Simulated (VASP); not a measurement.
# Al16GeN15 (a cell with a defect) in VASP: electric field gradients with PBE

Aim: the electric field gradients of Al16GeN15 (a cell with a defect) with PBE.

Everything below comes from runs of VASP 6.6.1. Logs are shortened: lines on timing, memory, paths and dates and some standing lists are left out, and cuts for length are marked.

## 1. The cell of the first run

The cell holds a defect, 32 atoms: a = 6.260 Å, b = 6.260 Å, c = 10.035 Å, α = 90.00°, β = 90.00°, γ = 120.00°.

## 2. Electric field gradients, PBE, collinear spin

INCAR reads:

```
SYSTEM = Al16GeN15
PREC     = Accurate       ! precision mode
ENCUT    = 520            ! plane-wave cutoff, eV
EDIFF    = 1E-8           ! SCF threshold, eV
ISMEAR   = -1             ! smearing method
SIGMA    = 0.01           ! smearing width, eV
LREAL    = Auto         
LASPH    = .True.         ! aspherical terms in the spheres
NELM     = 150            ! most SCF steps
ALGO     = Normal         ! electronic algorithm
ISIF     = 2              ! what is computed and relaxed
LWAVE    = .False.        ! write WAVECAR
LCHARG   = .False.        ! write CHGCAR
ISPIN    = 2              ! spin polarisation
MAGMOM   = 0 0 0 0 0 0.02 0 0 0 0.02 0 0 0 0.01 0 0 0.11 0 0 0 0.06 0.01 0 0.01 0.06 0.01 0 0.01 0.02 0 0 0.18 ! initial moments
LORBIT   = 11             ! projections on sites
NUPDOWN  = 1.0            ! fixed moment
GGA      = PE             ! functional
LEFG     = .True.       
NBANDS   = 94             ! bands
KPAR     = 2
```

KPOINTS reads:

```
Automatic mesh
0
Gamma
  2 2 2
  0.5 0.5 0.5
```

POSCAR reads:

```
Al16GeN15
1.0
    6.2595139128      0.0000000578      0.0000000000
   -3.1297570064      5.4208980350      0.0000000000
    0.0000000000      0.0000000000     10.0348065929
Al N Ge
16 15 1
Direct
    0.3365974969      0.1641300680      0.2508872211
    0.1654214354      0.3351039628      0.4996379740
    0.3300501695      0.1704077432      0.7566114145
    0.1671075624      0.3329065836      1.0076988138
    0.3377561039      0.6707872859      0.2510672104
    0.1976745382      0.8596131266      0.5157978162
    0.3295551795      0.6598556623      0.7563798557
    0.1767633944      0.8373221349      0.9924227165
    0.8298035288      0.1629139375      0.2509801195
    0.6415500797      0.3033968960      0.5156702751
    0.8403897577      0.1706854962      0.7564860025
    0.6628289466      0.3235369761      0.9924838078
    0.8387342819      0.6620282557      0.1982992076
    0.6486042192      0.8519611228      0.5208869146
    0.8337435705      0.6667873591      0.7483720423
    0.6638208464      0.8362304949      0.9943100494
    0.3305795285      0.1705659367      0.4410899601
    0.1687351764      0.3319418493      0.1963459980
    0.3291880173      0.1709876124      0.9407716558
    0.1675620216      0.3323121789      0.6897602151
    0.3317729273      0.6746934330      0.4438784968
    0.1855237155      0.8385580052      0.1767993643
    0.3297908521      0.6596088213      0.9407371748
    0.1761770902      0.8369102707      0.7024272392
    0.8257793510      0.1684882409      0.4437520351
    0.6621257815      0.3154032747      0.1768674652
    0.8402059283      0.1701574900      0.9408742846
    0.6636194745      0.3241888841      0.7024194396
    0.6653190574      0.8352986270      0.1810346160
    0.8330607386      0.6671099556      0.9428432072
    0.6640334863      0.8361281826      0.7043379302
    0.8317062490      0.6696643654      0.4199801895
```

Potentials or basis: VASP PAW PBE potentials, release 64 (Al, N, Ge_d).

Launch:

```console
cat potpaw_PBE.64/Al/POTCAR potpaw_PBE.64/N/POTCAR potpaw_PBE.64/Ge_d/POTCAR > POTCAR
mpirun -np 2 vasp_std > vasp.out
```

OUTCAR:

```text
SYSTEM = Al16GeN15
   PREC = Accurate
   ENCUT = 520
   EDIFF = 1E-8
   ISMEAR = -1
   LREAL = Auto
   LASPH = .True.
   NELM = 150
   ISIF = 2
   ISPIN = 2
   LORBIT = 11
   NUPDOWN = 1.0
   GGA = PE

 ion  position               nearest neighbor table
   1  0.337  0.164  0.251-  18 1.90  17 1.91  26 1.92  22 1.92   4 3.05   9 3.09   5 3.09   2 3.11
                             6 3.13  10 3.13  12 3.14   8 3.14   5 3.17   9 3.17  13 3.17  13 3.17
   2  0.165  0.335  0.500-  17 1.88  20 1.91  21 1.92  25 1.92   6 3.09   5 3.09   9 3.09  10 3.09
                             1 3.11   7 3.12  11 3.12   3 3.14  14 3.14  14 3.14  10 3.19   6 3.19
   3  0.330  0.170  0.757-  19 1.85  20 1.88  24 1.89  28 1.89   6 2.95  10 2.95  12 2.98   8 2.98
                             7 3.07  11 3.07   4 3.08  15 3.13  15 3.13   2 3.14  11 3.19   7 3.19
   4  0.167  0.333  0.008-  19 1.88  18 1.89  23 1.89  27 1.89   9 3.05   1 3.05   5 3.05   3 3.08
                            11 3.08   7 3.08  12 3.13   8 3.13  16 3.13  16 3.13  12 3.14   8 3.14
   5  0.338  0.671  0.251-  22 1.89  29 1.91  18 1.92  21 1.94   4 3.05   9 3.08   2 3.09   1 3.09
                            16 3.12  13 3.14   8 3.14   1 3.17   9 3.18  14 3.19   6 3.20  13 3.21
   6  0.198  0.860  0.516-  17 1.85  24 1.88  21 1.88  32 2.21  10 2.78  14 2.85   3 2.95   7 3.02
                            15 3.06   2 3.09   1 3.13   2 3.19   5 3.20
   7  0.330  0.660  0.756-  23 1.85  24 1.87  31 1.89  20 1.90  14 2.94   8 2.97  16 3.00   6 3.02
                            11 3.06   3 3.07   4 3.08   2 3.12  15 3.13  15 3.14   3 3.19  11 3.20
   8  0.177  0.837  0.992-  22 1.85  23 1.87  19 1.88  30 1.93  13 2.76   7 2.97   3 2.98  12 3.04
                            16 3.05  15 3.07   4 3.13   4 3.14   1 3.14   5 3.14  16 3.21  12 3.22
   9  0.830  0.163  0.251-  26 1.89  29 1.91  18 1.92  25 1.94   4 3.05   5 3.08   2 3.09   1 3.09
                            16 3.13  13 3.14  12 3.14   1 3.17   5 3.18  14 3.19  10 3.20  13 3.21
  10  0.642  0.303  0.516-  17 1.85  28 1.88  25 1.88  32 2.21   6 2.78  14 2.85   3 2.95  11 3.02
                            15 3.06   2 3.09   1 3.13   2 3.19   9 3.20
  11  0.840  0.171  0.756-  27 1.85  28 1.87  31 1.89  20 1.90  14 2.94  12 2.97  16 3.00  10 3.02
                             7 3.06   3 3.07   4 3.08   2 3.12  15 3.13  15 3.13   3 3.19   7 3.20
  12  0.663  0.324  0.992-  26 1.85  27 1.87  19 1.88  30 1.93  13 2.76  11 2.97   3 2.98   8 3.04
                            16 3.05  15 3.08   4 3.13   4 3.14   1 3.14   9 3.14  16 3.21   8 3.22
  13  0.839  0.662  0.198-  29 1.89  26 1.89  22 1.89  32 2.23  30 2.56   8 2.76  12 2.76  16 2.79
                             9 3.14   5 3.14   1 3.17   1 3.17   9 3.21   5 3.21
  14  0.649  0.852  0.521-  31 1.85  25 1.89  21 1.89  32 2.22   6 2.85  10 2.85  11 2.94   7 2.94
                            15 3.04   2 3.14   2 3.14   5 3.19   9 3.19
  15  0.834  0.667  0.748-  31 1.89  24 1.91  28 1.91  30 1.95  14 3.04  10 3.06   6 3.06   8 3.07
                            12 3.08  16 3.08   7 3.13  11 3.13   3 3.13   3 3.13  11 3.13   7 3.14
  16  0.664  0.836  0.994-  29 1.87  27 1.89  23 1.89  30 1.91  13 2.79  11 3.00   7 3.00   8 3.05
                            12 3.05  15 3.08   5 3.12   9 3.13   4 3.13   4 3.13  12 3.21   8 3.21
  17  0.331  0.171  0.441-  10 1.85   6 1.85   2 1.88   1 1.91
  18  0.169  0.332  0.196-   4 1.89   1 1.90   5 1.92   9 1.92
  19  0.329  0.171  0.941-   3 1.85   4 1.88   8 1.88  12 1.88
  20  0.168  0.332  0.690-   3 1.88  11 1.90   7 1.90   2 1.91
  21  0.332  0.675  0.444-   6 1.88  14 1.89   2 1.92   5 1.94
  22  0.186  0.839  0.177-   8 1.85   5 1.89  13 1.89   1 1.92
  23  0.330  0.660  0.941-   7 1.85   8 1.87  16 1.89   4 1.89
  24  0.176  0.837  0.702-   7 1.87   6 1.88   3 1.89  15 1.91
  25  0.826  0.168  0.444-  10 1.88  14 1.89   2 1.92   9 1.94
  26  0.662  0.315  0.177-  12 1.85   9 1.89  13 1.89   1 1.92
  27  0.840  0.170  0.941-  11 1.85  12 1.87  16 1.89   4 1.89
  28  0.664  0.324  0.702-  11 1.87  10 1.88   3 1.89  15 1.91
  29  0.665  0.835  0.181-  16 1.87  13 1.89   9 1.91   5 1.91
  30  0.833  0.667  0.943-  16 1.91  12 1.93   8 1.93  15 1.95  13 2.56
  31  0.664  0.836  0.704-  14 1.85   7 1.89  11 1.89  15 1.89
  32  0.832  0.670  0.420-   6 2.21  10 2.21  14 2.22  13 2.23

  LATTYP: Found a hexagonal cell.
 ALAT       =     6.2595139128
 C/A-ratio  =     1.6031287306

  Lattice vectors:

 A1 = (   6.2595139128,   0.0000000578,   0.0000000000)
 A2 = (  -3.1297570064,   5.4208980350,   0.0000000000)
 A3 = (   0.0000000000,   0.0000000000,  10.0348065929)

Analysis of symmetry for initial positions (statically):
=====================================================================
 Subroutine PRICEL returns:
 Original cell was already a primitive cell.

 Routine SETGRP: Setting up the symmetry group for a
 hexagonal supercell.

 Subroutine GETGRP returns: Found  1 space group operations
 (whereof  1 operations were pure point group operations)
 out of a pool of 24 trial point group operations.

The static configuration has the point symmetry C_1 .

Analysis of symmetry for dynamics (positions and initial velocities):
[... 1222 lines left out ...]
     79      12.4604      0.00000
     80      12.5688      0.00000
 Fermi energy:         8.2065212012

 spin component 2

 k-point     1 :       0.2500    0.2500    0.2500
  band No.  band energies     occupation
      1     -14.5859      1.00000
      2     -14.5836      1.00000
      3     -14.5441      1.00000
      4     -14.5268      1.00000
      5     -14.4971      1.00000
      6      -8.4497      1.00000
[... 985 lines left out ...]
     79      12.4882      0.00000
     80      12.5945      0.00000
 [bands above 80 left out]

------------------------ aborting loop because EDIFF is reached ----------------------------------------

  FORCE on cell =-STRESS in cart. coord.  units (eV):
  Direction    XX          YY          ZZ          XY          YZ          ZX
  --------------------------------------------------------------------------------------
  -------------------------------------------------------------------------------------
  Total       21.0412405     20.6553499     28.1524303     -0.3385875      0.2503644     -0.4456623
  in kB       99.0058980     97.1901569    132.4663645     -1.5931644      1.1780460     -2.0969864
  external PRESSURE =     109.5541398 kB  Pullay stress =       0.0000000 kB

 VOLUME and BASIS-vectors are now :
 -----------------------------------------------------------------------------
  energy-cutoff  :      520.00
  volume of cell :      340.50
      direct lattice vectors                 reciprocal lattice vectors
     6.259513913  0.000000058  0.000000000     0.159756813  0.092235641  0.000000000
    -3.129757006  5.420898035  0.000000000    -0.000000002  0.184471279  0.000000000
     0.000000000  0.000000000 10.034806593     0.000000000  0.000000000  0.099653141

 POSITION                                       TOTAL-FORCE (eV/Angst)
 -----------------------------------------------------------------------------------
      1.59325      0.88973      2.51760         0.116829     -0.071418     -0.401633
     -0.01334      1.81656      5.01377        -0.462424      0.257854     -0.059416
      1.53262      0.92376      7.59245         0.154885     -0.084790     -0.017473
      0.00410      1.80465      0.07726        -0.103874      0.062308     -0.155938
      0.01479      3.63627      2.51941         0.172619     -0.035170     -0.043631
     -1.45303      4.65988      5.17593         0.223994     -0.384248      0.131807
[... 24 lines left out ...]
      1.53965      4.53257      7.06789        -0.178242      0.109207      0.238249
      3.11019      3.63018      4.21442        -0.087568      0.036572     -0.058011
 -----------------------------------------------------------------------------------
    total drift:                                0.010546      0.002697      0.019175

  FREE ENERGIE OF THE ION-ELECTRON SYSTEM (eV)
  ---------------------------------------------------
  free  energy   TOTEN  =      -225.3882607210 eV

  energy  without entropy=     -225.3859226979  energy(sigma->0) =     -225.38709171

 Electric field gradients (V/A^2)
---------------------------------------------------------------------
 ion       V_xx      V_yy      V_zz      V_xy      V_xz      V_yz
---------------------------------------------------------------------
   1      -3.255     2.348     0.907     4.778     4.177    -2.427
   2      -4.277    -0.440     4.717     3.348     1.975    -1.062
   3       0.690     5.092    -5.782     3.748    -1.931     1.100
   4       0.755     2.155    -2.910     1.226     0.551    -0.315
   5      -1.170    -2.799     3.969     1.756    -0.846     4.320
   6       3.325    -2.246    -1.079    -1.004    -7.407     1.130
[... 24 lines left out ...]
  31       2.753     3.976    -6.730     1.037     8.497    -4.886
  32      92.727    13.522  -106.250   -67.856    35.978   -21.040
---------------------------------------------------------------------

 Electric field gradients after diagonalization (V/A^2)
 (convention: |V_zz| > |V_xx| > |V_yy|)
----------------------------------------------------------------------
 ion       V_xx      V_yy      V_zz     asymmetry (V_yy - V_xx)/ V_zz
----------------------------------------------------------------------
   1       5.086     3.393    -8.479       0.200
   2       5.160     1.499    -6.659       0.550
   3      -6.720    -0.518     7.238       0.857
   4       2.867     0.174    -3.041       0.885
   5      -5.735    -0.338     6.073       0.889
   6      -6.626    -2.419     9.045       0.465
[... 24 lines left out ...]
  31       8.478     4.569   -13.047       0.300
  32    -113.340   -25.441   138.781       0.633
----------------------------------------------------------------------

           NMR quadrupolar parameters

 Cq : quadrupolar parameter    Cq=e*Q*V_zz/h
 eta: asymmetry parameters     (V_yy - V_xx)/ V_zz
 Q  : nuclear electric quadrupole moment in mb (millibarn)
----------------------------------------------------------------------
 ion       Cq(MHz)       eta       Q (mb)
----------------------------------------------------------------------
   1      -0.021       0.200       1.000
   2      -0.016       0.550       1.000
   3       0.018       0.857       1.000
   4      -0.007       0.885       1.000
   5       0.015       0.889       1.000
   6       0.022       0.465       1.000
[... 24 lines left out ...]
  31      -0.032       0.300       1.000
  32       0.336       0.633       1.000
----------------------------------------------------------------------

 total charge

# of ion       s       p       d       tot
------------------------------------------
    1        0.361   0.418   0.000   0.780
    2        0.361   0.420   0.000   0.781
    3        0.374   0.457   0.000   0.830
    4        0.368   0.439   0.000   0.807
    5        0.362   0.418   0.000   0.780
    6        0.403   0.484   0.000   0.887
[... 24 lines left out ...]
   31        1.229   2.651   0.000   3.880
   32        1.209   1.750  10.005  12.964
--------------------------------------------------
tot         25.619  48.445  10.005  84.068

 magnetization (x)

# of ion       s       p       d       tot
------------------------------------------
    1       -0.000  -0.000   0.000  -0.000
    2       -0.001  -0.001   0.000  -0.001
    3        0.000   0.000   0.000   0.000
    4       -0.000   0.000   0.000   0.000
    5       -0.000  -0.000   0.000  -0.001
    6        0.004   0.020   0.000   0.024
[... 24 lines left out ...]
   31        0.000   0.004   0.000   0.004
   32        0.006   0.309   0.010   0.325
--------------------------------------------------
tot          0.035   0.602   0.010   0.647
```

Run time: 11 min. Hardware: 2 MPI ranks of Intel Xeon 6975P-C (Granite Rapids), shared host; peak memory 0.87 GiB.

Results:

```
Free energy                                           : -225.3883 eV
Pressure                                              : 11.0 GPa
Largest force                                         : 0.533 eV/Å
Net moment                                            : 1.00 μB per cell
Site moments                                          : Al -0.00, +0.00, +0.02, +0.04 (each value once); N +0.04, -0.00, +0.00, +0.07, +0.01, +0.02 (each value once); Ge +0.33 μB
Largest electric field gradient by atom               : Al -8.5, -6.7, +7.2, -3.0, +6.1, +9.0, +5.1, +5.3, +13.1, -11.8, +15.3, -4.3 (each value once); N -20.0, -1.7, -8.8, -3.1, +14.6, -21.2, -9.1, -11.7, -9.0, -11.6, -16.9, +8.2, -13.0 (each value once); Ge +138.8 V/Å²
Valence electrons inside the program's atomic spheres : Al 0.78, 0.83, 0.81, 0.89, 0.82, 0.84, 0.88 (each value once); N 3.88, 3.84, 3.89, 3.86, 3.83, 3.87 (each value once); Ge 12.96
```

Forces on the atoms (eV/Å):
```
Al   0.117 -0.071 -0.402
Al  -0.462  0.258 -0.059
Al   0.155 -0.085 -0.017
Al  -0.104  0.062 -0.156
Al   0.173 -0.035 -0.044
Al   0.224 -0.384  0.132
Al   0.145 -0.019 -0.100
Al  -0.091  0.103 -0.104
Al   0.119 -0.134 -0.040
Al   0.445  0.001  0.136
Al   0.079 -0.127 -0.099
Al  -0.134  0.030 -0.102
Al   0.011 -0.001 -0.050
Al  -0.124  0.063 -0.431
Al   0.133 -0.088 -0.097
Al  -0.174  0.094 -0.021
N    0.172 -0.106  0.157
N   -0.151  0.080  0.216
N    0.136 -0.078  0.052
N   -0.121  0.093 -0.001
N    0.157 -0.074  0.130
N   -0.255  0.099  0.179
N    0.182 -0.083  0.086
N   -0.224  0.169  0.090
N    0.140 -0.074  0.135
N   -0.208  0.156  0.176
N    0.178 -0.103  0.074
N   -0.273  0.120  0.081
N   -0.217  0.121 -0.249
N    0.239 -0.131  0.149
N   -0.178  0.109  0.238
Ge  -0.088  0.037 -0.058
```

Stress tensor (GPa, compression positive):
```
 9.90 -0.16 -0.21
-0.16  9.72  0.12
-0.21  0.12 13.25
```

Electric field gradients, principal values (V/Å²):
| atom | least | middle | greatest (by size) |
| --- | --- | --- | --- |
| 1 Al | 3.393 | 5.086 | -8.479 |
| 2 Al | 1.499 | 5.160 | -6.659 |
| 3 Al | -0.518 | -6.720 | 7.238 |
| 4 Al | 0.174 | 2.867 | -3.041 |
| 5 Al | -0.338 | -5.735 | 6.073 |
| 6 Al | -2.419 | -6.626 | 9.045 |
| 7 Al | -0.241 | -4.844 | 5.085 |
| 8 Al | -1.133 | -7.909 | 9.042 |
| 9 Al | -0.349 | -5.703 | 6.052 |
| 10 Al | -2.511 | -6.526 | 9.037 |
| 11 Al | -0.391 | -4.893 | 5.284 |
| 12 Al | -1.149 | -7.825 | 8.974 |
| 13 Al | -5.997 | -7.069 | 13.065 |
| 14 Al | 4.267 | 7.484 | -11.751 |
| 15 Al | -5.413 | -9.879 | 15.292 |
| 16 Al | 0.816 | 3.440 | -4.255 |
| 17 N | 3.436 | 16.556 | -19.993 |
| 18 N | 0.531 | 1.211 | -1.742 |
| 19 N | 2.113 | 6.701 | -8.814 |
| 20 N | 1.205 | 1.886 | -3.091 |
| 21 N | -1.243 | -13.334 | 14.577 |
| 22 N | 5.093 | 16.144 | -21.237 |
| 23 N | 1.924 | 7.143 | -9.067 |
| 24 N | 1.432 | 10.255 | -11.687 |
| 25 N | -1.209 | -13.365 | 14.574 |
| 26 N | 5.162 | 16.021 | -21.183 |
| 27 N | 1.835 | 7.199 | -9.034 |
| 28 N | 1.383 | 10.187 | -11.570 |
| 29 N | 3.562 | 13.311 | -16.873 |
| 30 N | -3.194 | -5.035 | 8.230 |
| 31 N | 4.569 | 8.478 | -13.047 |
| 32 Ge | -25.441 | -113.340 | 138.781 |

Caveat: the k points lie up to 0.58 Å⁻¹ apart; without QUAD_EFG the Cq values of the log hold for a quadrupole moment of 1 mb, not for the nuclei; the total moment is fixed, so each spin has its own Fermi level and the state may be an excited one.
